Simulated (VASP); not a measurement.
# Co (Fm-3m) in VASP: notebook

Runs on Co. Level: revPBE. Tasks: single point.

Program: VASP 6.6.1. These are calculated values, not measurements. Logs are shortened: lines on timing, memory, paths and dates and some standing lists are left out, and cuts for length are marked.

### 1 The cell of the first run

Symmetry: Fm-3m, No. 225, cubic system. The conventional cell has a = 3.478 Å, b = 3.478 Å, c = 3.478 Å, α = 90.00°, β = 90.00°, γ = 90.00°. Co (site symmetry m-3m) has 12 Co at 2.46 Å within 3.2 Å.

### 2 Single point, revPBE

The input, INCAR:

```
PREC     = Accurate       # precision mode
ENCUT    = 520            # plane-wave cutoff, eV
EDIFF    = 1E-7           # SCF threshold, eV
ISMEAR   = -1             # smearing method
SIGMA    = 0.1            # smearing width, eV
LREAL    = F              # projectors in reciprocal space
LASPH    = T              # aspherical terms in the spheres
NELM     = 80             # most SCF steps
ALGO     = Normal         # electronic algorithm
ISIF     = 2              # what is computed and relaxed
LWAVE    = F              # write WAVECAR
LCHARG   = F              # write CHGCAR
GGA      = RE             # functional
NBANDS   = 10             # bands
```

The input, KPOINTS:

```
Automatic mesh
0
Gamma
  17 17 17
```

The input, POSCAR:

```
Co
1.0
    0.0000000000      1.7388167297      1.7388167297
    1.7388167297      0.0000000000      1.7388167297
    1.7388167297      1.7388167297      0.0000000000
Co
1
Direct
    0.0000000000      0.0000000000      0.0000000000
```

Potentials or basis: VASP PAW PBE potentials, release 64 (Co).

Run with:

```
$ cat potpaw_PBE.64/Co/POTCAR > POTCAR
$ mpirun -np 1 vasp_std > vasp.out
```

OUTCAR:

```text
PREC = Accurate
   ENCUT = 520
   EDIFF = 1E-7
   ISMEAR = -1
   LREAL = F
   LASPH = T
   NELM = 80
   ISIF = 2
   GGA = RE

 ion  position               nearest neighbor table
   1  0.000  0.000  0.000-

  LATTYP: Found a face centered cubic cell.
 ALAT       =     3.4776334594

  Lattice vectors:

 A1 = (   0.0000000000,   1.7388167297,   1.7388167297)
 A2 = (   1.7388167297,   0.0000000000,   1.7388167297)
 A3 = (   1.7388167297,   1.7388167297,   0.0000000000)

Analysis of symmetry for initial positions (statically):
=====================================================================
 Subroutine PRICEL returns:
 Original cell was already a primitive cell.

 Routine SETGRP: Setting up the symmetry group for a
 face centered cubic supercell.

 Subroutine GETGRP returns: Found 48 space group operations
 (whereof 48 operations were pure point group operations)
 out of a pool of 48 trial point group operations.

The static configuration has the point symmetry O_h .

Analysis of symmetry for dynamics (positions and initial velocities):
=====================================================================
 Subroutine PRICEL returns:
 Original cell was already a primitive cell.

 Routine SETGRP: Setting up the symmetry group for a
 face centered cubic supercell.

 Subroutine GETGRP returns: Found 48 space group operations
 (whereof 48 operations were pure point group operations)
 out of a pool of 48 trial point group operations.

The dynamic configuration has the point symmetry O_h .

 Subroutine INISYM returns: Found 48 space group operations
 (whereof 48 operations are pure point group operations),
 and found     1 'primitive' translations

----------------------------------------------------------------------------------------

                                     Primitive cell

  volume of cell :      10.5146

  direct lattice vectors                    reciprocal lattice vectors
     0.000000000  1.738816730  1.738816730    -0.287551869  0.287551869  0.287551869
     1.738816730  0.000000000  1.738816730     0.287551869 -0.287551869  0.287551869
     1.738816730  1.738816730  0.000000000     0.287551869  0.287551869 -0.287551869

  length of vectors
     2.459058202  2.459058202  2.459058202     0.498054446  0.498054446  0.498054446

  position of ions in fractional coordinates (direct lattice)
     0.000000000  0.000000000  0.000000000

  ion indices of the primitive-cell ions
   primitive index   ion index
                 1           1

----------------------------------------------------------------------------------------

 KPOINTS: Automatic mesh

Automatic generation of k-mesh.
 Grid dimensions read from file:
 generate k-points for:   17   17   17

 Generating k-lattice:

  Cartesian coordinates                     Fractional coordinates (reciprocal lattice)
    -0.016914816  0.016914816  0.016914816     0.058823529  0.000000000  0.000000000
     0.016914816 -0.016914816  0.016914816     0.000000000  0.058823529  0.000000000
     0.016914816  0.016914816 -0.016914816     0.000000000  0.000000000  0.058823529

  Length of vectors
     0.029297320  0.029297320  0.029297320

  Shift w.r.t. Gamma in fractional coordinates (k-lattice)
     0.000000000  0.000000000  0.000000000

 Subroutine IBZKPT returns following result:
 ===========================================

 Found    165 irreducible k-points:

 Following reciprocal coordinates:
            Coordinates               Weight
  0.000000  0.000000  0.000000      1.000000
  0.058824  0.000000  0.000000      8.000000
  0.117647  0.000000  0.000000      8.000000
  0.176471  0.000000  0.000000      8.000000
  0.235294  0.000000  0.000000      8.000000
  0.294118  0.000000  0.000000      8.000000
[... 16 lines left out ...]
 -0.176471  0.058824  0.000000     24.000000
 -0.117647  0.058824  0.000000     24.000000
 [... further k-points ...]
   k-points           NKPTS =    165   k-points in BZ     NKDIM =    165   number of bands    NBANDS=     10
   number of dos      NEDOS =    301   number of ions     NIONS =      1
   total plane-waves  NPLWV =   5832
   dimension x,y,z NGX =    18 NGY =   18 NGZ =   18
   dimension x,y,z NGXF=    36 NGYF=   36 NGZF=   36
   ions per type =               1
   NGX,Y,Z   is equivalent  to a cutoff of  12.17, 12.17, 12.17 a.u.
   NGXF,Y,Z  is equivalent  to a cutoff of  24.34, 24.34, 24.34 a.u.
 SYSTEM =  unknown system
   PREC   = accura    normal or accurate (medium, high low for compatibility)
   ISTART =      0    job   : 0-new  1-cont  2-samecut
   ICHARG =      2    charge: 1-file 2-atom 10-const
   ISPIN  =      1    spin polarized calculation?
   LNONCOLLINEAR =      F non collinear calculations
   LSORBIT =      F    spin-orbit coupling
   LASPH  =      T    aspherical Exc in radial PAW
   ENCUT  =  520.0 eV  38.22 Ry    6.18 a.u.   4.57  4.57  4.57*2*pi/ulx,y,z
   NELM   =     80;   NELMIN=  2; NELMDL= -5     # of ELM steps
   EDIFF  = 0.1E-06   stopping-criterion for ELM
   LREAL  =      F    real-space projection
   EDIFFG = 0.1E-05   stopping-criterion for IOM
   NSW    =      0    number of steps for IOM
   IBRION =     -1    ionic relax: 0-MD 1-quasi-New 2-CG
   NFREE  =      0    steps in history (QN), initial steepest desc. (CG)
   ISIF   =      2    stress and relaxation
   ISYM   =      2    0-nonsym 1-usesym 2-fastsym
   POTIM  = 0.5000    time-step for ionic-motion
   TEBEG  =    0.0;   TEEND  =   0.0 temperature during run
   PSTRESS=    0.0 pullay stress
   NELECT =       9.0000    total number of electrons
   NUPDOWN=      -1.0000    fix difference up-down
   EMIN   =  10.00;   EMAX   =-10.00  energy-range for DOS
   EFERMI =   0.00;   METHOD = LEGACY
   ISMEAR =    -1;   SIGMA  =   0.10  broadening in eV -4-tet -1-fermi 0-gaus
   EFERMI_NEDOS =   21; number of points for ismear=-14 and -15
   IALGO  =     38    algorithm
   IMIX   =      4    mixing-type and parameters
     AMIX     =   0.40;   BMIX     =  1.00
     AMIX_MAG =   1.60;   BMIX_MAG =  1.00
  volume/ion in A,a.u.               =      10.51        70.96
  Fermi-wavevector in a.u.,A,eV,Ry     =   1.554385  2.937361 32.873199  2.416112
  Thomas-Fermi vector in A             =   2.658479
   LORBIT       =      0    0 simple, 1 ext, 2 COOP (PROOUT), +10 PAW based schemes
   GGA     = RE    functional components
   LHFCALC =     F    Hartree Fock is set to
   AEXX    =    0.0000 exact exchange contribution
   IVDW    =     0    specifies the selected vdW correction
   LEPSILON=     F    determine dielectric tensor
   LRPA    =     F    only Hartree local field effects (RPA)
 non-spin polarized calculation
  energy-cutoff  :      520.00
  volume of cell :       10.51
 maximum number of plane-waves:       296
   NGX =  9   NGY =  9   NGZ =  9

 number of electron       8.9999991 magnetization

 Free energy of the ion-electron system (eV)
  ---------------------------------------------------
  ext. energy  EPLUGINS =         0.00000000
  ---------------------------------------------------
  free energy    TOTEN  =        -6.43789586 eV

  energy without entropy =       -6.35890669  energy(sigma->0) =       -6.39840128

 E-fermi :  10.6554     XC(G=0): -13.5297

 val. band max:       10.6500745341   @ k =   0.4118   0.2353   0.0588
 cond. band min:      10.6631453966   @ k =  -0.2941   0.3529   0.0588
 fundamental gap:      0.0130708624
 Fermi energy:        10.6553776351

 k-point     1 :       0.0000    0.0000    0.0000
  band No.  band energies     occupation
      1       1.7026      2.00000
      2       8.8056      2.00000
      3       8.8056      2.00000
      4       8.8056      2.00000
      5      10.1080      1.99164
      6      10.1080      1.99164
      7      34.0050      0.00000
      8      38.8794      0.00000
      9      38.8794      0.00000
     10      38.8794      0.00000

 k-point     2 :       0.0588    0.0000    0.0000
  band No.  band energies     occupation
      1       1.8439      2.00000
      2       8.7601      2.00000
      3       8.8420      2.00000
      4       8.8420      2.00000
      5      10.0913      1.99292
      6      10.0913      1.99292
      7      33.7610      0.00000
      8      37.2006      0.00000
      9      38.6583      0.00000
     10      38.6583      0.00000

 k-point     3 :       0.1176    0.0000    0.0000
  band No.  band energies     occupation
      1       2.2597      2.00000
      2       8.6379      2.00000
      3       8.9346      2.00000
      4       8.9346      2.00000
      5      10.0580      1.99492
      6      10.0580      1.99492
      7      32.3416      0.00000
      8      35.5626      0.00000
      9      38.1953      0.00000
     10      38.1953      0.00000

 k-point     4 :       0.1765    0.0000    0.0000
  band No.  band energies     occupation
      1       2.9221      2.00000
      2       8.4822      2.00000
      3       9.0288      2.00000
      4       9.0288      2.00000
      5      10.0617      1.99473
      6      10.0617      1.99473
      7      29.6837      0.00000
      8      34.9711      0.00000
      9      37.7213      0.00000
     10      37.7213      0.00000
[... 222 lines left out ...]
 k-point    22 :      -0.2353    0.0588    0.0000
  band No.  band energies     occupation
      1       4.1836      2.00000
      2       8.2938      2.00000
      3       9.0181      2.00000
      4       9.0948      2.00000
      5      10.0463      1.99548
      6      10.4700      1.72904
      7      25.9522      0.00000
      8      32.9642      0.00000
      9      36.5187      0.00000
     10      39.2656      0.00000

 k-point    23 :      -0.1765    0.0588    0.0000
  band No.  band energies     occupation
      1       3.3037      2.00000
      2       8.3783      2.00000
      3       9.0566      2.00000
      4       9.1018      2.00000
      5       9.9098      1.99884
      6      10.2623      1.96150
      7      28.8135      0.00000
      8      33.4393      0.00000
      9      37.1102      0.00000
     10      39.4466      0.00000

 k-point    24 :      -0.1176    0.0588    0.0000
  band No.  band energies     occupation
      1       2.5754      2.00000
      2       8.5336      2.00000
      3       9.0044      2.00000
      4       9.0081      2.00000
      5       9.9285      1.99861
      6      10.1586      1.98617
      7      31.5821      0.00000
      8      34.1086      0.00000
      9      37.3950      0.00000
     10      39.5834      0.00000

 [... further k-points ...]

------------------------ aborting loop because EDIFF is reached ----------------------------------------

  FORCE on cell =-STRESS in cart. coord.  units (eV):
  Direction    XX          YY          ZZ          XY          YZ          ZX
  --------------------------------------------------------------------------------------
  -------------------------------------------------------------------------------------
  Total       -0.0372014     -0.0372014     -0.0372014      0.0000000     -0.0000000      0.0000000
  in kB       -5.6686270     -5.6686270     -5.6686270      0.0000000     -0.0000000      0.0000000
  external PRESSURE =      -5.6686270 kB  Pullay stress =       0.0000000 kB

 VOLUME and BASIS-vectors are now :
 -----------------------------------------------------------------------------
  energy-cutoff  :      520.00
  volume of cell :       10.51
      direct lattice vectors                 reciprocal lattice vectors
     0.000000000  1.738816730  1.738816730    -0.287551869  0.287551869  0.287551869
     1.738816730  0.000000000  1.738816730     0.287551869 -0.287551869  0.287551869
     1.738816730  1.738816730  0.000000000     0.287551869  0.287551869 -0.287551869

 POSITION                                       TOTAL-FORCE (eV/Angst)
 -----------------------------------------------------------------------------------
      0.00000      0.00000      0.00000         0.000000      0.000000      0.000000
 -----------------------------------------------------------------------------------
    total drift:                                0.000000     -0.000000      0.000000

  FREE ENERGIE OF THE ION-ELECTRON SYSTEM (eV)
  ---------------------------------------------------
  free  energy   TOTEN  =        -6.4378958603 eV

  energy  without entropy=       -6.3589066946  energy(sigma->0) =       -6.39840128
```

Run time: 34 s. Hardware: 1 thread of Intel Xeon 8259CL, shared host; peak memory 0.1 GiB.

What came out:

```yaml
Free_energy: -6.4379 eV
Pressure: -0.6 GPa
```

Levels at points of the mesh, in eV from the Fermi level:
| k point | band 1 | band 2 | band 3 | band 4 | band 5 | band 6 | band 7 | band 8 | band 9 |
| --- | --- | --- | --- | --- | --- | --- | --- | --- | --- |
| (0.00, 0.00, 0.00) | -8.95 | -1.85 | -1.85 | -1.85 | -0.55 | -0.55 | 23.35 | 28.22 | 28.22 |

Caveat: the PAW data sets were made with another functional, which shifts forces and pressure a little; the run has no spin polarisation. Spin polarisation is off, so any magnetic state and its effect on volume and gap are missing.

### 3 Single point, revPBE (volume scaled by 1.04)

The input, INCAR:

```
SYSTEM = Co
  ALGO = Normal
  EDIFF = 1E-6
  ENCUT = 520
  GGA = RE
  ISIF = 2
  ISMEAR = -1
  LASPH = .True.
  LCHARG = .False.
  LREAL = .False.
  LWAVE = .False.
  NBANDS = 10
  NELM = 60
  PREC = Accurate
  SIGMA = 0.1
```

The input, KPOINTS:

```
k-points
0
Gamma
  17 17 17
  0 0 0
```

The input, POSCAR:

```
Co
1.0
    0.0000000000      1.7616985212      1.7616985212
    1.7616985212      0.0000000000      1.7616985212
    1.7616985212      1.7616985212      0.0000000000
Co
1
Direct
    0.0000000000      0.0000000000      0.0000000000
```

Potentials or basis: VASP PAW PBE potentials, release 64 (Co).

Run with:

```
$ cat potpaw_PBE.64/Co/POTCAR > POTCAR
$ mpirun -np 1 vasp_std > vasp.out
```

Wall time 30 s (1 thread of Intel Xeon 8259CL, shared host); peak memory 0.11 GiB.

It converged, with:

```yaml
Free_energy: -6.4252 eV
Pressure: -8.8 GPa
```

Levels at points of the mesh, in eV from the Fermi level:
```csv
k point,band 2,band 3,band 4,band 5,band 6,band 7
"(0.00, 0.00, 0.00)",-1.74,-1.74,-1.74,-0.52,-0.52,23.04
```

Caveat: the PAW data sets were made with another functional, which shifts forces and pressure a little; the run has no spin polarisation. Spin polarisation is off, so any magnetic state and its effect on volume and gap are missing.

### 4 Single point, revPBE (volume scaled by 1.08)

The input, INCAR:

```
SYSTEM = Co
PREC = Accurate
ENCUT = 520
EDIFF = 1E-6
ISMEAR = -1
SIGMA = 0.1
LREAL = .False.
LASPH = .True.
NELM = 60
ALGO = Normal
ISIF = 2
LWAVE = .False.
LCHARG = .True.
GGA = RE
LELF = .True.
LVHAR = .True.
NBANDS = 10
```

The input, KPOINTS:

```
Automatic mesh
0
Gamma
  17 17 17
  0 0 0
```

The input, POSCAR:

```
Co
1.0
    0.0000000000      1.7840008700      1.7840008700
    1.7840008700      0.0000000000      1.7840008700
    1.7840008700      1.7840008700      0.0000000000
Co
1
Direct
    0.0000000000      0.0000000000      0.0000000000
```

Run with:

```
$ cat potpaw_PBE.64/Co/POTCAR > POTCAR
$ mpirun -np 1 vasp_std > vasp.out
```

Run time: 33 s. Hardware: 1 thread of Intel Xeon 8259CL, shared host; peak memory 0.11 GiB.

Results (log left out):

```yaml
Free_energy: -6.3933 eV
Pressure: -15.2 GPa
```

Levels at points of the mesh, in eV from the Fermi level:
```
           k point  band 1  band 2  band 3  band 4  band 5  band 6  band 7  band 8
(0.00, 0.00, 0.00)   -8.45   -1.65   -1.65   -1.65   -0.49   -0.49   22.74   27.05
```

Caveat: the PAW data sets were made with another functional, which shifts forces and pressure a little; the run has no spin polarisation. Spin polarisation is off, so any magnetic state and its effect on volume and gap are missing.

### 5 Single point, revPBE (volume scaled by 1.12)

The input, INCAR:

```
ALGO     = Normal         # electronic algorithm
EDIFF    = 1E-6           # SCF threshold, eV
ENCUT    = 520            # plane-wave cutoff, eV
GGA      = RE             # functional
ISIF     = 2              # what is computed and relaxed
ISMEAR   = -1             # smearing method
LASPH    = True           # aspherical terms in the spheres
LCHARG   = False          # write CHGCAR
LREAL    = False          # projectors in reciprocal space
LWAVE    = False          # write WAVECAR
NBANDS   = 10             # bands
NELM     = 100            # most SCF steps
PREC     = Accurate       # precision mode
SIGMA    = 0.1            # smearing width, eV
```

The input, KPOINTS:

```
k-points
0
Gamma
  17 17 17
```

The input, POSCAR:

```
Co
1.0
    0.0000000000      1.8057591226      1.8057591226
    1.8057591226      0.0000000000      1.8057591226
    1.8057591226      1.8057591226      0.0000000000
Co
1
Direct
    0.0000000000      0.0000000000      0.0000000000
```

Run with:

```
$ cat potpaw_PBE.64/Co/POTCAR > POTCAR
$ mpirun -np 1 vasp_std > vasp.out
```

It took 38 s on 1 thread of Intel Xeon 8259CL, shared host; peak memory 0.11 GiB.

Results (log left out):

```yaml
Free_energy: -6.3462 eV
Pressure: -20.3 GPa
```

Levels at points of the mesh, in eV from the Fermi level:
| k point | band 2 | band 3 | band 4 | band 5 | band 6 | band 7 |
| --- | --- | --- | --- | --- | --- | --- |
| (0.00, 0.00, 0.00) | -1.56 | -1.56 | -1.56 | -0.46 | -0.46 | 22.44 |

Caveat: the PAW data sets were made with another functional, which shifts forces and pressure a little; the run has no spin polarisation.

### 6 Summary

| cell | gap on the mesh (eV) | pressure (GPa) |
| --- | --- | --- |
| a = 2.459 Å, angles 60.0°, 1 atom | none | -0.6 |
| a = 2.491 Å, angles 60.0°, 1 atom | none | -8.8 |
| a = 2.523 Å, angles 60.0°, 1 atom | none | -15.2 |
| a = 2.554 Å, angles 60.0°, 1 atom | none | -20.3 |

Alike in all rows: task single point; level revPBE; potentials or basis VASP PAW PBE potentials, release 64 (Co); no spin polarisation; k mesh 17 × 17 × 17; cutoff (eV) 520; smearing fermi-dirac 0.1 eV.

Caveats: the PAW data sets were made with another functional, which shifts forces and pressure a little; the run has no spin polarisation.

Absolute energies hang on the potentials; compare differences alone.
